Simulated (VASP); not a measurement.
# Ga16As16H (a cell with a defect): single point with PBE

The system is Ga16As16H (a cell with a defect).

```
CELL_PARAMETERS angstrom
-5.66497 5.66497 -5.66497
5.66497 5.66497 5.66497
5.66497 -5.66497 -5.66497
ATOMIC_POSITIONS crystal
Ga 0.01117 0.00469 0.01076
Ga 0.99214 0.24517 0.74179
Ga 0.01665 0.49450 0.50229
Ga 0.99208 0.74457 0.24119
Ga 0.24215 0.99485 0.74161
Ga 0.25565 0.24314 0.50841
Ga 0.22423 0.49465 0.22376
Ga 0.24183 0.74475 0.99140
Ga 0.50097 0.98355 0.50043
Ga 0.50907 0.24315 0.25487
Ga 0.50266 0.49460 0.01625
Ga 0.50708 0.74641 0.76021
Ga 0.74219 0.99476 0.24166
Ga 0.74253 0.24528 0.99145
Ga 0.73896 0.49432 0.73848
Ga 0.76063 0.74637 0.50646
As 0.00135 0.00382 0.75656
As 0.99892 0.23487 0.49202
As 0.98581 0.49494 0.24273
As 0.99183 0.74402 0.99123
As 0.24826 0.98559 0.49191
As 0.27688 0.28038 0.27632
As 0.24303 0.49498 0.98521
As 0.25832 0.75440 0.75151
As 0.49249 0.98574 0.24774
As 0.49275 0.23500 0.99814
As 0.49954 0.49469 0.76392
As 0.49099 0.70786 0.49084
As 0.75712 0.00401 0.00102
As 0.74213 0.24457 0.74142
As 0.76446 0.49476 0.49912
As 0.75229 0.75437 0.25785
H 0.43953 0.49386 0.43912
```

| Item | Value |
| --- | --- |
| Program | VASP 6.6.1 |
| Task | single point |
| Functional | PBE |
| Potentials or basis | VASP PAW PBE potentials, release 64 (Ga_d, As, H) |
| Cutoff | 400 eV |
| k mesh | 1 × 1 × 1 |
| Occupations | fermi-dirac, width 0.01 eV |
| Spin | no spin polarisation |
| Dipole correction | no |
| Charge | 1 |
| Further INCAR settings | LREAL = Auto; ALGO = Normal; EDIFF = 1e-06; NBANDS = 166; NELECT = 288.0 |

The largest force is 0.039 eV/Å.

Forces on the atoms (eV/Å):
```
Ga  -0.004  0.000 -0.002
Ga  -0.005 -0.008  0.009
Ga   0.001  0.004 -0.021
Ga   0.005  0.004  0.004
Ga   0.001 -0.005 -0.004
Ga  -0.004  0.003  0.012
Ga  -0.004 -0.004  0.003
Ga   0.004  0.006  0.004
Ga   0.008  0.010  0.002
Ga   0.012 -0.002  0.017
Ga  -0.001  0.007 -0.020
Ga   0.007 -0.002  0.006
Ga   0.000 -0.003 -0.003
Ga  -0.003 -0.003  0.006
Ga   0.004  0.002 -0.010
Ga   0.007 -0.010  0.014
As   0.020  0.002 -0.012
As  -0.003 -0.006  0.006
As  -0.015  0.004  0.010
As  -0.005 -0.007 -0.007
As  -0.008  0.004  0.007
As  -0.035 -0.018  0.004
As   0.009 -0.013 -0.001
As   0.002  0.009 -0.001
As  -0.004 -0.015  0.003
As   0.004 -0.014  0.011
As  -0.002 -0.003 -0.004
As   0.000  0.037 -0.011
As  -0.009  0.013 -0.008
As   0.006  0.010 -0.008
As  -0.008 -0.006  0.001
As   0.015 -0.004  0.008
H    0.006  0.009 -0.015
```

Levels at points of the mesh, in eV from the Fermi level:
| k point | band 141 | band 142 | band 143 | band 144 | band 145 | band 146 | band 147 | band 148 |
| --- | --- | --- | --- | --- | --- | --- | --- | --- |
| (0.00, 0.00, 0.00) | -1.27 | -0.43 | -0.26 | -0.16 | 0.16 | 0.34 | 1.19 | 1.24 |

Wall time 3.7 min on 1 thread of Intel Xeon 8481C (shared host), peak memory 0.59 GiB.

Caveat: the k points lie up to 0.78 Å⁻¹ apart; the cell carries a net charge on a neutralising background, which shifts energy and pressure; the cell is charged against a uniform background, so pressure and absolute levels hang on convention.
